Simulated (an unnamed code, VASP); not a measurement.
# Two plane-wave programs on Si2W

```xyz
9
Lattice="4.6169 0.0000 0.0000 -2.3084 3.9983 0.0000 0.0000 0.0000 6.6532" Properties=species:S:1:pos:R:3 pbc="T T T"
W     2.3084    0.0000    3.3266
W     1.1542    1.9992    5.5444
W    -1.1542    1.9992    1.1089
Si    1.1332    0.6542    1.1089
Si    3.4837    0.6542    5.5444
Si    0.0000    1.3085    3.3266
Si    1.1753    3.3441    1.1089
Si   -1.1753    3.3441    5.5444
Si    2.3084    2.6899    3.3266
```

Alike in both runs: task relaxation of cell and atoms; functional PBEsol; k mesh 7 × 7 × 4; occupations fermi-dirac, width 0.05 eV; no spin polarisation.

```csv
,VASP,unnamed code
version,VASP 6.6.1,unnamed code
potentials or method,"VASP PAW PBE potentials, release 64 (W_sv, Si)",unnamed-code PAW
plane-wave cutoff (eV),600,420
valence electrons in the cell,66,66
```

VASP gave:

* gap on the k mesh at the Fermi level, each at its own relaxed structure (eV): 0.23
* relaxed volume (Å³/atom): 13.32
* relaxed length of the cell vector where the two differ most in proportion (Å): 6.606

Q: Which values does the unnamed code return?

A: gap on the k mesh at the Fermi level, each at its own relaxed structure (eV): 0.23; relaxed volume (Å³/atom): 13.31; relaxed length of the cell vector where the two differ most in proportion (Å): 6.602.

VASP's potentials were made for PBE, not for PBEsol.

Spin-orbit coupling is off throughout. Noted on the unnamed code's run: odd divisions of the mesh miss points on the zone boundary, where band edges often lie, so the gap on the mesh can be too wide; the plane-wave basis is chosen anew once the cell has moved, so the energies of steps on either side of that aren't comparable.

Time and hardware:

- unnamed code: 21 s of wall time on 4 threads of an Intel Xeon Platinum 8375C (Ice Lake), started by `dft run input.yaml --threads 4 --pin off --max-ram 11264MiB --backend cpu --events-out ev --progress --plain --runs-dir out`.

Each time is that of a single run on a shared host, so it is rough. The unnamed code's time covers its whole relaxation, of 5 steps. The unnamed code was a development build. These times show the scale of the cost.
